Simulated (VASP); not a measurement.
# MgSe (e600) (F-43m) in VASP: a series of runs

Runs on MgSe (e600). Level: PBEsol. Tasks: single point.

All numbers are computed with VASP 6.6.1; they aren't measurements. Logs are shortened: lines on timing, memory, paths and dates and some standing lists are left out, and cuts for length are marked.

### 1 The cell of the first run

Symmetry: F-43m, No. 216, cubic system. The conventional cell has a = 5.937 Å, b = 5.937 Å, c = 5.937 Å, α = 90.00°, β = 90.00°, γ = 90.00°. Within 3.4 Å of Mg (site symmetry -43m) lie 4 Se at 2.57 Å. Se (site symmetry -43m) has 4 Mg at 2.57 Å within 3.4 Å.

### 2 Single point, PBEsol

INCAR reads:

```
SYSTEM = MgSe
  PREC = Accurate
  ENCUT = 600
  EDIFF = 1E-6
  ISMEAR = 0
  SIGMA = 0.02
  LREAL = .FALSE.
  LASPH = .TRUE.
  NELM = 120
  ALGO = Normal
  ISIF = 2
  LWAVE = .FALSE.
  LCHARG = .FALSE.
  GGA = PS
  NBANDS = 11
  GGA_COMPAT = .FALSE.
```

KPOINTS reads:

```
Automatic mesh
0
G
  6 6 6
  0 0 0
```

POSCAR reads:

```
MgSe
1.0
    0.0000000000      2.9685090726      2.9685090726
    2.9685090726      0.0000000000      2.9685090726
    2.9685090726      2.9685090726      0.0000000000
Mg Se
1 1
Direct
    0.0000000000      0.0000000000      0.0000000000
    0.2500000000      0.2500000000      0.2500000000
```

Potentials or basis: VASP PAW PBE potentials, release 64 (Mg, Se).

Run with:

```
cat potpaw_PBE.64/Mg/POTCAR potpaw_PBE.64/Se/POTCAR > POTCAR
mpirun -np 1 vasp_std > vasp.out
```

OUTCAR:

```text
SYSTEM = MgSe
   PREC = Accurate
   ENCUT = 600
   EDIFF = 1E-6
   ISMEAR = 0
   LREAL = .FALSE.
   LASPH = .TRUE.
   NELM = 120
   ISIF = 2
   GGA = PS

 ion  position               nearest neighbor table
   1  0.000  0.000  0.000-   2 2.57   2 2.57   2 2.57   2 2.57
   2  0.250  0.250  0.250-   1 2.57   1 2.57   1 2.57   1 2.57

  LATTYP: Found a face centered cubic cell.
 ALAT       =     5.9370181452

  Lattice vectors:

 A1 = (   0.0000000000,   2.9685090726,   2.9685090726)
 A2 = (   2.9685090726,   0.0000000000,   2.9685090726)
 A3 = (   2.9685090726,   2.9685090726,   0.0000000000)

Analysis of symmetry for initial positions (statically):
=====================================================================
 Subroutine PRICEL returns:
 Original cell was already a primitive cell.

 Routine SETGRP: Setting up the symmetry group for a
 face centered cubic supercell.

 Subroutine GETGRP returns: Found 24 space group operations
 (whereof 24 operations were pure point group operations)
 out of a pool of 48 trial point group operations.

The static configuration has the point symmetry T_d .

Analysis of symmetry for dynamics (positions and initial velocities):
=====================================================================
 Subroutine PRICEL returns:
 Original cell was already a primitive cell.

 Routine SETGRP: Setting up the symmetry group for a
 face centered cubic supercell.

 Subroutine GETGRP returns: Found 24 space group operations
 (whereof 24 operations were pure point group operations)
 out of a pool of 48 trial point group operations.

The dynamic configuration has the point symmetry T_d .

 Subroutine INISYM returns: Found 24 space group operations
 (whereof 24 operations are pure point group operations),
 and found     1 'primitive' translations

----------------------------------------------------------------------------------------

                                     Primitive cell

  volume of cell :      52.3173

  direct lattice vectors                    reciprocal lattice vectors
     0.000000000  2.968509073  2.968509073    -0.168434722  0.168434722  0.168434722
     2.968509073  0.000000000  2.968509073     0.168434722 -0.168434722  0.168434722
     2.968509073  2.968509073  0.000000000     0.168434722  0.168434722 -0.168434722

  length of vectors
     4.198105790  4.198105790  4.198105790     0.291737496  0.291737496  0.291737496

[... 78 lines left out ...]
   ISYM   =      2    0-nonsym 1-usesym 2-fastsym
   POTIM  = 0.5000    time-step for ionic-motion
   TEBEG  =    0.0;   TEEND  =   0.0 temperature during run
   PSTRESS=    0.0 pullay stress
   NELECT =       8.0000    total number of electrons
   NUPDOWN=      -1.0000    fix difference up-down
   EMIN   =  10.00;   EMAX   =-10.00  energy-range for DOS
   EFERMI =   0.00;   METHOD = LEGACY
   ISMEAR =     0;   SIGMA  =   0.02  broadening in eV -4-tet -1-fermi 0-gaus
   EFERMI_NEDOS =   21; number of points for ismear=-14 and -15
   IALGO  =     38    algorithm
   IMIX   =      4    mixing-type and parameters
     AMIX     =   0.40;   BMIX     =  1.00
     AMIX_MAG =   1.60;   BMIX_MAG =  1.00
  volume/ion in A,a.u.               =      26.16       176.53
  Fermi-wavevector in a.u.,A,eV,Ry     =   0.875433  1.654329 10.427283  0.766384
  Thomas-Fermi vector in A             =   1.995104
   LORBIT       =      0    0 simple, 1 ext, 2 COOP (PROOUT), +10 PAW based schemes
   GGA     = PS    functional components
   LHFCALC =     F    Hartree Fock is set to
   AEXX    =    0.0000 exact exchange contribution
   IVDW    =     0    specifies the selected vdW correction
   LEPSILON=     F    determine dielectric tensor
   LRPA    =     F    only Hartree local field effects (RPA)
 non-spin polarized calculation
 Gauss-broadening in eV      SIGMA  =   0.02
  energy-cutoff  :      600.00
  volume of cell :       52.32
 maximum number of plane-waves:      1807
 NGX is ok and might be reduce to    36
   NGX = 17   NGY = 17   NGZ = 17

 number of electron       8.0000000 magnetization

 Free energy of the ion-electron system (eV)
  ---------------------------------------------------
  ext. energy  EPLUGINS =         0.00000000
  ---------------------------------------------------
  free energy    TOTEN  =        -8.00494135 eV

  energy without entropy =       -8.00494135  energy(sigma->0) =       -8.00494135

 E-fermi :   0.7726     XC(G=0):  -8.3725

 val. band max:        0.6106502822   @ k =   0.0000   0.0000   0.0000
 cond. band min:       3.1322893958   @ k =   0.0000   0.0000   0.0000
 fundamental gap:      2.5216391136
 Fermi energy:         0.7725795181

 k-point     1 :       0.0000    0.0000    0.0000
  band No.  band energies     occupation
      1     -11.0291      2.00000
      2       0.6107      2.00000
      3       0.6107      2.00000
      4       0.6107      2.00000
      5       3.1323      0.00000
      6       7.6790      0.00000
      7       7.6790      0.00000
      8       7.6790      0.00000
      9      10.8688      0.00000
     10      10.8688      0.00000
     11      12.1803      0.00000
[... 197 lines left out ...]
 k-point    16 :      -0.3333    0.5000    0.1667
  band No.  band energies     occupation
      1     -10.2716      2.00000
      2      -2.0761      2.00000
      3      -1.0538      2.00000
      4      -0.7527      2.00000
      5       5.0505      0.00000
      6       6.6845      0.00000
      7       8.9926      0.00000
      8       9.4144      0.00000
      9      11.9912      0.00000
     10      13.4729      0.00000
     11      14.1287      0.00000

------------------------ aborting loop because EDIFF is reached ----------------------------------------

  FORCE on cell =-STRESS in cart. coord.  units (eV):
  Direction    XX          YY          ZZ          XY          YZ          ZX
  --------------------------------------------------------------------------------------
  -------------------------------------------------------------------------------------
  Total        0.0015493      0.0015493      0.0015493      0.0000000      0.0000000     -0.0000000
  in kB        0.0474460      0.0474460      0.0474460      0.0000000      0.0000000     -0.0000000
  external PRESSURE =       0.0474460 kB  Pullay stress =       0.0000000 kB

 VOLUME and BASIS-vectors are now :
 -----------------------------------------------------------------------------
  energy-cutoff  :      600.00
  volume of cell :       52.32
      direct lattice vectors                 reciprocal lattice vectors
     0.000000000  2.968509073  2.968509073    -0.168434722  0.168434722  0.168434722
     2.968509073  0.000000000  2.968509073     0.168434722 -0.168434722  0.168434722
     2.968509073  2.968509073  0.000000000     0.168434722  0.168434722 -0.168434722

 POSITION                                       TOTAL-FORCE (eV/Angst)
 -----------------------------------------------------------------------------------
      0.00000      0.00000      0.00000         0.000000      0.000000      0.000000
      1.48425      1.48425      1.48425        -0.000000     -0.000000     -0.000000
 -----------------------------------------------------------------------------------
    total drift:                                0.000000      0.000000      0.000000

  FREE ENERGIE OF THE ION-ELECTRON SYSTEM (eV)
  ---------------------------------------------------
  free  energy   TOTEN  =        -8.0049413475 eV

  energy  without entropy=       -8.0049413475  energy(sigma->0) =       -8.00494135
```

Run time: 14 s. Hardware: 1 thread of AMD EPYC 7R43 (Zen 3), shared host; peak memory 0.17 GiB.

Results:

- Free energy: -8.0049 eV
- Pressure: 0.0 GPa
- Band gap on the k mesh: 2.52 eV, direct

Levels at points of the mesh, in eV from the valence-band top:
```csv
k point,band 1,band 2,band 3,band 4,band 5,band 6,band 7,band 8,band 9
"(0.00, 0.00, 0.00)",-11.64,0.00,0.00,0.00,2.52,7.07,7.07,7.07,10.26
"(0.50, 0.00, 0.00)",-11.07,-3.26,-0.37,-0.37,4.14,6.86,6.86,8.03,11.46
"(0.50, 0.50, 0.00)",-10.89,-2.98,-1.13,-1.13,3.28,4.82,10.64,11.20,11.20
```

Caveat: the PAW data sets were made with another functional, which shifts forces and pressure a little. Expect the measured gap to be larger: semilocal functionals such as PBEsol lack the derivative discontinuity.

### 3 Single point, PBEsol

INCAR reads:

```
SYSTEM = MgSe
PREC = Accurate
ENCUT = 600
EDIFF = 1E-6
ISMEAR = 0
SIGMA = 0.01
LREAL = .FALSE.
LASPH = .TRUE.
NELM = 120
ALGO = Normal
ISIF = 2
LWAVE = .FALSE.
LCHARG = .FALSE.
GGA = PS
NBANDS = 11
GGA_COMPAT = .FALSE.
```

KPOINTS is that of step 2.

POSCAR is that of step 2.

Potentials or basis: VASP PAW PBE potentials, release 64 (Mg, Se).

Run with:

```
cat potpaw_PBE.64/Mg/POTCAR potpaw_PBE.64/Se/POTCAR > POTCAR
mpirun -np 1 vasp_std > vasp.out
```

OUTCAR:

```text
SYSTEM = MgSe
   PREC = Accurate
   ENCUT = 600
   EDIFF = 1E-6
   ISMEAR = 0
   LREAL = .FALSE.
   LASPH = .TRUE.
   NELM = 120
   ISIF = 2
   GGA = PS

 ion  position               nearest neighbor table
   1  0.000  0.000  0.000-   2 2.57   2 2.57   2 2.57   2 2.57
   2  0.250  0.250  0.250-   1 2.57   1 2.57   1 2.57   1 2.57

  LATTYP: Found a face centered cubic cell.
 ALAT       =     5.9370181452

  Lattice vectors:

 A1 = (   0.0000000000,   2.9685090726,   2.9685090726)
 A2 = (   2.9685090726,   0.0000000000,   2.9685090726)
 A3 = (   2.9685090726,   2.9685090726,   0.0000000000)

Analysis of symmetry for initial positions (statically):
=====================================================================
 Subroutine PRICEL returns:
 Original cell was already a primitive cell.

 Routine SETGRP: Setting up the symmetry group for a
 face centered cubic supercell.

 Subroutine GETGRP returns: Found 24 space group operations
 (whereof 24 operations were pure point group operations)
 out of a pool of 48 trial point group operations.

The static configuration has the point symmetry T_d .

Analysis of symmetry for dynamics (positions and initial velocities):
=====================================================================
 Subroutine PRICEL returns:
 Original cell was already a primitive cell.

 Routine SETGRP: Setting up the symmetry group for a
 face centered cubic supercell.

 Subroutine GETGRP returns: Found 24 space group operations
 (whereof 24 operations were pure point group operations)
 out of a pool of 48 trial point group operations.

The dynamic configuration has the point symmetry T_d .

 Subroutine INISYM returns: Found 24 space group operations
 (whereof 24 operations are pure point group operations),
 and found     1 'primitive' translations

----------------------------------------------------------------------------------------

                                     Primitive cell

  volume of cell :      52.3173

  direct lattice vectors                    reciprocal lattice vectors
     0.000000000  2.968509073  2.968509073    -0.168434722  0.168434722  0.168434722
     2.968509073  0.000000000  2.968509073     0.168434722 -0.168434722  0.168434722
     2.968509073  2.968509073  0.000000000     0.168434722  0.168434722 -0.168434722

  length of vectors
     4.198105790  4.198105790  4.198105790     0.291737496  0.291737496  0.291737496

  position of ions in fractional coordinates (direct lattice)
     0.000000000  0.000000000  0.000000000
     0.250000000  0.250000000  0.250000000

  ion indices of the primitive-cell ions
   primitive index   ion index
                 1           1
                 2           2

----------------------------------------------------------------------------------------

 KPOINTS: Automatic mesh

Automatic generation of k-mesh.
 Grid dimensions read from file:
 generate k-points for:    6    6    6

 Generating k-lattice:

  Cartesian coordinates                     Fractional coordinates (reciprocal lattice)
    -0.028072454  0.028072454  0.028072454     0.166666667  0.000000000  0.000000000
     0.028072454 -0.028072454  0.028072454     0.000000000  0.166666667  0.000000000
     0.028072454  0.028072454 -0.028072454     0.000000000  0.000000000  0.166666667

  Length of vectors
     0.048622916  0.048622916  0.048622916

  Shift w.r.t. Gamma in fractional coordinates (k-lattice)
     0.000000000  0.000000000  0.000000000

 Subroutine IBZKPT returns following result:
 ===========================================

 Found     16 irreducible k-points:

 Following reciprocal coordinates:
            Coordinates               Weight
  0.000000  0.000000  0.000000      1.000000
  0.166667  0.000000  0.000000      8.000000
  0.333333  0.000000  0.000000      8.000000
  0.500000  0.000000  0.000000      4.000000
  0.166667  0.166667  0.000000      6.000000
  0.333333  0.166667  0.000000     24.000000
[... 8 lines left out ...]
 -0.333333  0.333333  0.166667     24.000000
 -0.333333  0.500000  0.166667     12.000000
   k-points           NKPTS =     16   k-points in BZ     NKDIM =     16   number of bands    NBANDS=     11
   number of dos      NEDOS =    301   number of ions     NIONS =      2
   total plane-waves  NPLWV =  46656
   dimension x,y,z NGX =    36 NGY =   36 NGZ =   36
   dimension x,y,z NGXF=    72 NGYF=   72 NGZF=   72
   ions per type =               1   1
   NGX,Y,Z   is equivalent  to a cutoff of  14.26, 14.26, 14.26 a.u.
   NGXF,Y,Z  is equivalent  to a cutoff of  28.51, 28.51, 28.51 a.u.
 SYSTEM =  MgSe
   PREC   = accura    normal or accurate (medium, high low for compatibility)
   ISTART =      0    job   : 0-new  1-cont  2-samecut
   ICHARG =      2    charge: 1-file 2-atom 10-const
   ISPIN  =      1    spin polarized calculation?
   LNONCOLLINEAR =      F non collinear calculations
   LSORBIT =      F    spin-orbit coupling
   LASPH  =      T    aspherical Exc in radial PAW
   ENCUT  =  600.0 eV  44.10 Ry    6.64 a.u.   8.38  8.38  8.38*2*pi/ulx,y,z
   NELM   =    120;   NELMIN=  2; NELMDL= -5     # of ELM steps
   EDIFF  = 0.1E-05   stopping-criterion for ELM
   LREAL  =      F    real-space projection
   EDIFFG = 0.1E-04   stopping-criterion for IOM
   NSW    =      0    number of steps for IOM
   IBRION =     -1    ionic relax: 0-MD 1-quasi-New 2-CG
   NFREE  =      0    steps in history (QN), initial steepest desc. (CG)
   ISIF   =      2    stress and relaxation
   ISYM   =      2    0-nonsym 1-usesym 2-fastsym
   POTIM  = 0.5000    time-step for ionic-motion
   TEBEG  =    0.0;   TEEND  =   0.0 temperature during run
   PSTRESS=    0.0 pullay stress
   NELECT =       8.0000    total number of electrons
   NUPDOWN=      -1.0000    fix difference up-down
   EMIN   =  10.00;   EMAX   =-10.00  energy-range for DOS
   EFERMI =   0.00;   METHOD = LEGACY
   ISMEAR =     0;   SIGMA  =   0.01  broadening in eV -4-tet -1-fermi 0-gaus
   EFERMI_NEDOS =   21; number of points for ismear=-14 and -15
   IALGO  =     38    algorithm
   IMIX   =      4    mixing-type and parameters
     AMIX     =   0.40;   BMIX     =  1.00
     AMIX_MAG =   1.60;   BMIX_MAG =  1.00
  volume/ion in A,a.u.               =      26.16       176.53
  Fermi-wavevector in a.u.,A,eV,Ry     =   0.875433  1.654329 10.427283  0.766384
  Thomas-Fermi vector in A             =   1.995104
   LORBIT       =      0    0 simple, 1 ext, 2 COOP (PROOUT), +10 PAW based schemes
   GGA     = PS    functional components
   LHFCALC =     F    Hartree Fock is set to
   AEXX    =    0.0000 exact exchange contribution
   IVDW    =     0    specifies the selected vdW correction
   LEPSILON=     F    determine dielectric tensor
   LRPA    =     F    only Hartree local field effects (RPA)
 non-spin polarized calculation
 Gauss-broadening in eV      SIGMA  =   0.01
  energy-cutoff  :      600.00
  volume of cell :       52.32
 maximum number of plane-waves:      1807
 NGX is ok and might be reduce to    36
   NGX = 17   NGY = 17   NGZ = 17

 number of electron       8.0000000 magnetization

 Free energy of the ion-electron system (eV)
  ---------------------------------------------------
  ext. energy  EPLUGINS =         0.00000000
  ---------------------------------------------------
  free energy    TOTEN  =        -8.00494135 eV

  energy without entropy =       -8.00494135  energy(sigma->0) =       -8.00494135

 E-fermi :   0.6869     XC(G=0):  -8.3725

 val. band max:        0.6106502822   @ k =   0.0000   0.0000   0.0000
 cond. band min:       3.1322893958   @ k =   0.0000   0.0000   0.0000
 fundamental gap:      2.5216391136
 Fermi energy:         0.6868743235

 k-point     1 :       0.0000    0.0000    0.0000
  band No.  band energies     occupation
      1     -11.0291      2.00000
      2       0.6107      2.00000
      3       0.6107      2.00000
      4       0.6107      2.00000
      5       3.1323      0.00000
      6       7.6790      0.00000
      7       7.6790      0.00000
      8       7.6790      0.00000
      9      10.8688      0.00000
     10      10.8688      0.00000
     11      12.1803      0.00000
[... 197 lines left out ...]
 k-point    16 :      -0.3333    0.5000    0.1667
  band No.  band energies     occupation
      1     -10.2716      2.00000
      2      -2.0761      2.00000
      3      -1.0538      2.00000
      4      -0.7527      2.00000
      5       5.0505      0.00000
      6       6.6845      0.00000
      7       8.9926      0.00000
      8       9.4144      0.00000
      9      11.9912      0.00000
     10      13.4729      0.00000
     11      14.1287      0.00000

------------------------ aborting loop because EDIFF is reached ----------------------------------------

  FORCE on cell =-STRESS in cart. coord.  units (eV):
  Direction    XX          YY          ZZ          XY          YZ          ZX
  --------------------------------------------------------------------------------------
  -------------------------------------------------------------------------------------
  Total        0.0015493      0.0015493      0.0015493      0.0000000      0.0000000      0.0000000
  in kB        0.0474460      0.0474460      0.0474460      0.0000000      0.0000000      0.0000000
  external PRESSURE =       0.0474460 kB  Pullay stress =       0.0000000 kB

 VOLUME and BASIS-vectors are now :
 -----------------------------------------------------------------------------
  energy-cutoff  :      600.00
  volume of cell :       52.32
      direct lattice vectors                 reciprocal lattice vectors
     0.000000000  2.968509073  2.968509073    -0.168434722  0.168434722  0.168434722
     2.968509073  0.000000000  2.968509073     0.168434722 -0.168434722  0.168434722
     2.968509073  2.968509073  0.000000000     0.168434722  0.168434722 -0.168434722

 POSITION                                       TOTAL-FORCE (eV/Angst)
 -----------------------------------------------------------------------------------
      0.00000      0.00000      0.00000        -0.000000     -0.000000     -0.000000
      1.48425      1.48425      1.48425         0.000000      0.000000      0.000000
 -----------------------------------------------------------------------------------
    total drift:                                0.000000      0.000000      0.000000

  FREE ENERGIE OF THE ION-ELECTRON SYSTEM (eV)
  ---------------------------------------------------
  free  energy   TOTEN  =        -8.0049413476 eV

  energy  without entropy=       -8.0049413476  energy(sigma->0) =       -8.00494135
```

stdout:

```text
POSCAR found type information on POSCAR MgSe
 POSCAR found :  2 types and       2 ions
 scaLAPACK will be used
 -----------------------------------------------------------------------------
|                                                                             |
|                                                                             |
|     You enforced a specific xc type in the INCAR file but a different       |
|     I HOPE YOU KNOW WHAT YOU ARE DOING!                                     |
|                                                                             |
 -----------------------------------------------------------------------------

 LDA part: xc-table for (Slater+PW92), standard interpolation
 POSCAR, INCAR and KPOINTS ok, starting setup
 FFT: planning ... GRIDC
 FFT: planning ... GRID_SOFT
 FFT: planning ... GRID
 WAVECAR not read
 entering main loop
```

Wall time 14 s (1 thread of AMD EPYC 7R43 (Zen 3), shared host); peak memory 0.17 GiB.

What came out:

| Property | Result |
| --- | --- |
| Free energy | -8.0049 eV |
| Pressure | 0.0 GPa |
| Band gap on the k mesh | 2.52 eV, direct |

Caveat: the PAW data sets were made with another functional, which shifts forces and pressure a little. Expect the measured gap to be larger: semilocal functionals such as PBEsol lack the derivative discontinuity.
